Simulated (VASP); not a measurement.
# Ag (Fm-3m) in VASP: notebook, part 3 of 3

VASP 6.6.1. The steps go on from the part before.

## 5. Single point, PBE

This run uses another cell than the first one, of 17.83 Å³/atom, 1.232 times its volume.

INCAR reads:

```
  PREC = Accurate
  ENCUT = 520
  EDIFF = 1E-6
  ISMEAR = 0
  SIGMA = 0.1
  LREAL = F
  LASPH = T
  NELM = 60
  ALGO = Normal
  ISIF = 2
  LWAVE = F
  LCHARG = F
  GGA = PE
  NBANDS = 12
```

KPOINTS reads:

```
Automatic mesh
0
Gamma
  18 18 18
```

POSCAR reads:

```
Ag
1.0
    0.0000000000      2.0736891811      2.0736891811
    2.0736891811      0.0000000000      2.0736891811
    2.0736891811      2.0736891811      0.0000000000
Ag
1
Direct
    0.0000000000      0.0000000000      0.0000000000
```

Potentials or basis: VASP PAW PBE potentials, release 64 (Ag).

On the command line:

```
$ cat potpaw_PBE.64/Ag/POTCAR > POTCAR
$ mpirun -np 1 vasp_std > vasp.out
```

OUTCAR:

```text
PREC = Accurate
   ENCUT = 520
   EDIFF = 1E-6
   ISMEAR = 0
   LREAL = F
   LASPH = T
   NELM = 60
   ISIF = 2
   GGA = PE

 ion  position               nearest neighbor table
   1  0.000  0.000  0.000-

  LATTYP: Found a face centered cubic cell.
 ALAT       =     4.1473783622

  Lattice vectors:

 A1 = (   0.0000000000,   2.0736891811,   2.0736891811)
 A2 = (   2.0736891811,   0.0000000000,   2.0736891811)
 A3 = (   2.0736891811,   2.0736891811,   0.0000000000)

Analysis of symmetry for initial positions (statically):
=====================================================================
 Subroutine PRICEL returns:
 Original cell was already a primitive cell.

 Routine SETGRP: Setting up the symmetry group for a
 face centered cubic supercell.

 Subroutine GETGRP returns: Found 48 space group operations
 (whereof 48 operations were pure point group operations)
 out of a pool of 48 trial point group operations.

The static configuration has the point symmetry O_h .

Analysis of symmetry for dynamics (positions and initial velocities):
=====================================================================
 Subroutine PRICEL returns:
 Original cell was already a primitive cell.

 Routine SETGRP: Setting up the symmetry group for a
 face centered cubic supercell.

 Subroutine GETGRP returns: Found 48 space group operations
 (whereof 48 operations were pure point group operations)
 out of a pool of 48 trial point group operations.

The dynamic configuration has the point symmetry O_h .

 Subroutine INISYM returns: Found 48 space group operations
 (whereof 48 operations are pure point group operations),
 and found     1 'primitive' translations

----------------------------------------------------------------------------------------

                                     Primitive cell

  volume of cell :      17.8345

  direct lattice vectors                    reciprocal lattice vectors
[... 107 lines left out ...]
  Fermi-wavevector in a.u.,A,eV,Ry     =   1.393538  2.633404 26.421799  1.941947
  Thomas-Fermi vector in A             =   2.517174
   LORBIT       =      0    0 simple, 1 ext, 2 COOP (PROOUT), +10 PAW based schemes
   GGA     = PE    functional components
   LHFCALC =     F    Hartree Fock is set to
   AEXX    =    0.0000 exact exchange contribution
   IVDW    =     0    specifies the selected vdW correction
   LEPSILON=     F    determine dielectric tensor
   LRPA    =     F    only Hartree local field effects (RPA)
 non-spin polarized calculation
 Gauss-broadening in eV      SIGMA  =   0.10
  energy-cutoff  :      520.00
  volume of cell :       17.83
 maximum number of plane-waves:       531
 NGX is ok and might be reduce to    24
   NGX = 11   NGY = 11   NGZ = 11

 number of electron      11.0000000 magnetization

 Free energy of the ion-electron system (eV)
  ---------------------------------------------------
  ext. energy  EPLUGINS =         0.00000000
  ---------------------------------------------------
  free energy    TOTEN  =        -2.72080326 eV

  energy without entropy =       -2.71971737  energy(sigma->0) =       -2.72026032

 E-fermi :   7.7895     XC(G=0): -11.9434

 val. band max:        7.7589429534   @ k =   0.5000   0.1667   0.0556
 cond. band min:       7.8988895684   @ k =   0.5000   0.3333   0.1111
 fundamental gap:      0.1399466150
 Fermi energy:         7.7894552145

 k-point     1 :       0.0000    0.0000    0.0000
  band No.  band energies     occupation
      1       0.3775      2.00000
      2       3.1718      2.00000
      3       3.1718      2.00000
      4       3.1718      2.00000
      5       4.1261      2.00000
      6       4.1261      2.00000
      7      23.7408      0.00000
      8      27.0530      0.00000
      9      27.0530      0.00000
     10      27.0530      0.00000
     11      31.7533      0.00000
     12      32.6151      0.00000
[... 331 lines left out ...]
 k-point    24 :      -0.2222    0.0556    0.0000
  band No.  band energies     occupation
      1       1.7376      2.00000
      2       3.1969      2.00000
      3       3.3991      2.00000
      4       3.4262      2.00000
      5       4.0852      2.00000
      6       4.4279      2.00000
      7      19.0422      0.00000
      8      23.7974      0.00000
      9      26.0098      0.00000
     10      28.4083      0.00000
     11      29.1609      0.00000
     12      30.0661      0.00000

 [... further k-points ...]
[... 5 lines left out ...]
  --------------------------------------------------------------------------------------
  -------------------------------------------------------------------------------------
  Total       -0.0137345     -0.0137345     -0.0137345     -0.0000000     -0.0000000     -0.0000000
  in kB       -1.2338468     -1.2338468     -1.2338468     -0.0000000     -0.0000000     -0.0000000
  external PRESSURE =      -1.2338468 kB  Pullay stress =       0.0000000 kB

 VOLUME and BASIS-vectors are now :
 -----------------------------------------------------------------------------
  energy-cutoff  :      520.00
  volume of cell :       17.83
      direct lattice vectors                 reciprocal lattice vectors
     0.000000000  2.073689181  2.073689181    -0.241116173  0.241116173  0.241116173
     2.073689181  0.000000000  2.073689181     0.241116173 -0.241116173  0.241116173
     2.073689181  2.073689181  0.000000000     0.241116173  0.241116173 -0.241116173

 POSITION                                       TOTAL-FORCE (eV/Angst)
 -----------------------------------------------------------------------------------
      0.00000      0.00000      0.00000         0.000000      0.000000     -0.000000
 -----------------------------------------------------------------------------------
    total drift:                               -0.000000      0.000000      0.000000

  FREE ENERGIE OF THE ION-ELECTRON SYSTEM (eV)
  ---------------------------------------------------
  free  energy   TOTEN  =        -2.7208032590 eV

  energy  without entropy=       -2.7197173729  energy(sigma->0) =       -2.72026032
```

OSZICAR:

```text
N       E                     dE             d eps       ncg     rms          rms(c)
DAV:   1     0.517299815417E+02    0.51730E+02   -0.53888E+03  4704   0.816E+02
DAV:   2    -0.217443115263E+01   -0.53904E+02   -0.50849E+02  5300   0.192E+02
DAV:   3    -0.295907998959E+01   -0.78465E+00   -0.78432E+00  5564   0.246E+01
DAV:   4    -0.296156673365E+01   -0.24867E-02   -0.24866E-02  5368   0.145E+00
DAV:   5    -0.296158755078E+01   -0.20817E-04   -0.20816E-04  5600   0.119E-01    0.465E+00
DAV:   6    -0.272991163170E+01    0.23168E+00   -0.93708E-01  5084   0.860E+00    0.306E+00
DAV:   7    -0.272327817346E+01    0.66335E-02   -0.82252E-03  5436   0.864E-01    0.175E+00
DAV:   8    -0.272079073547E+01    0.24874E-02   -0.70619E-04  5264   0.206E-01    0.835E-02
DAV:   9    -0.272079797433E+01   -0.72389E-05   -0.86402E-06  5524   0.215E-02    0.256E-02
DAV:  10    -0.272080366787E+01   -0.56935E-05   -0.43059E-06  5300   0.197E-02    0.518E-03
DAV:  11    -0.272080325902E+01    0.40885E-06   -0.84896E-08  2940   0.245E-03
   1 F= -.27208033E+01 E0= -.27202603E+01  d E =-.108589E-02
```

stdout:

```text
POSCAR found type information on POSCAR Ag
 POSCAR found :  1 types and       1 ions
 scaLAPACK will be used
 LDA part: xc-table for (Slater+PW92), standard interpolation
 POSCAR, INCAR and KPOINTS ok, starting setup
 FFT: planning ... GRIDC
 FFT: planning ... GRID_SOFT
 FFT: planning ... GRID
 WAVECAR not read
 entering main loop
```

Run time: 21 s. Hardware: 1 thread of AMD EPYC 9R45 (Zen 5), shared host; peak memory 0.14 GiB.

Results:

* Free energy: -2.7208 eV
* Pressure: -0.1 GPa

## 6. Relaxation of cell and atoms, PBE

This run uses another cell than the first one, of 17.95 Å³/atom, 1.240 times its volume.

INCAR reads:

```
SYSTEM = Ag
ALGO = Fast
EDIFF = 1E-6
EDIFFG = -0.01
ENCUT = 600
GGA = PE
IBRION = 2
ISIF = 3
ISMEAR = 0
LASPH = .TRUE.
LCHARG = .FALSE.
LREAL = .FALSE.
LWAVE = .FALSE.
NELM = 60
NSW = 80
PREC = Accurate
SIGMA = 0.1
```

KPOINTS reads:

```
k-points
0
G
  18 18 18
  0 0 0
```

POSCAR reads:

```
Ag
1.0
    0.0000000000      2.0781799427      2.0781799427
    2.0781799427      0.0000000000      2.0781799427
    2.0781799427      2.0781799427      0.0000000000
Ag
1
Direct
    0.0000000000      0.0000000000      0.0000000000
```

Potentials or basis: VASP PAW PBE potentials, release 64 (Ag).

On the command line:

```
$ cat potpaw_PBE.64/Ag/POTCAR > POTCAR
$ mpirun -np 1 vasp_std > vasp.out
```

Wall time 37 s (1 thread of AMD EPYC 9R45 (Zen 5), shared host); peak memory 0.15 GiB.

It converged, with:

- Free energy: -2.7206 eV
- Relaxed volume: 17.80 Å³/atom
- Relaxed cell: a = 2.931 Å, b = 2.931 Å, c = 2.931 Å, α = 60.00°, β = 60.00°, γ = 60.00°
- Space group after relaxing (to 0.05 Å): Fm-3m (No. 225)
- Energy gained by relaxing: 0.3 meV/atom
- Ionic steps: 3
- Pressure after relaxing: 0.0 GPa

Step by step:
```csv
step,energy change (eV),largest force (eV/Å),pressure (GPa),volume (Å³)
1,0.0000,0.0000,-0.66,17.95
2,-0.0003,0.0000,0.19,17.76
3,-0.0003,0.0000,0.05,17.80
```

Final structure:
```xyz
1
Lattice="0.0000 2.0723 2.0723 2.0723 0.0000 2.0723 2.0723 2.0723 0.0000" Properties=species:S:1:pos:R:3 pbc="T T T"
Ag    0.0000    0.0000    0.0000
```

Levels at points of the mesh, in eV from the Fermi level:
```
           k point  band 4  band 5  band 6  band 7  band 8  band 9
(0.00, 0.00, 0.00)   -4.62   -3.67   -3.67   15.96   19.28   19.28
(0.50, 0.00, 0.00)   -2.93   -2.93   -0.25    3.40   15.18   17.46
(0.50, 0.50, 0.00)   -2.74   -2.74    1.68    6.44   10.48   10.48
```

## 7. Overview

```csv
task,cell,k mesh,cutoff (eV),gap on the mesh (eV),pressure (GPa),relaxed volume (Å³/atom)
single point,"a = 2.735 Å, angles 60.0°, 1 atom",8 × 8 × 8,520,none,35.4,-
single point,"a = 2.939 Å, angles 60.0°, 1 atom",8 × 8 × 8,520,none,-0.1,-
relaxation of cell and atoms,"relaxed from a = 2.735 Å, angles 60.0°, 1 atom",8 × 8 × 8,600,none,-0.3,18.02
single point,"a = 2.933 Å, angles 60.0°, 1 atom",18 × 18 × 18,520,none,-0.1,-
relaxation of cell and atoms,"relaxed from a = 2.939 Å, angles 60.0°, 1 atom",18 × 18 × 18,600,none,0.0,17.80
```

Alike in all rows: level PBE; potentials or basis VASP PAW PBE potentials, release 64 (Ag); no spin polarisation; smearing gaussian 0.1 eV.

Caveats: the volume moved by over 15 % at a fixed basis, so the end points are rough (some runs).

Absolute energies hang on the potentials; compare differences alone.
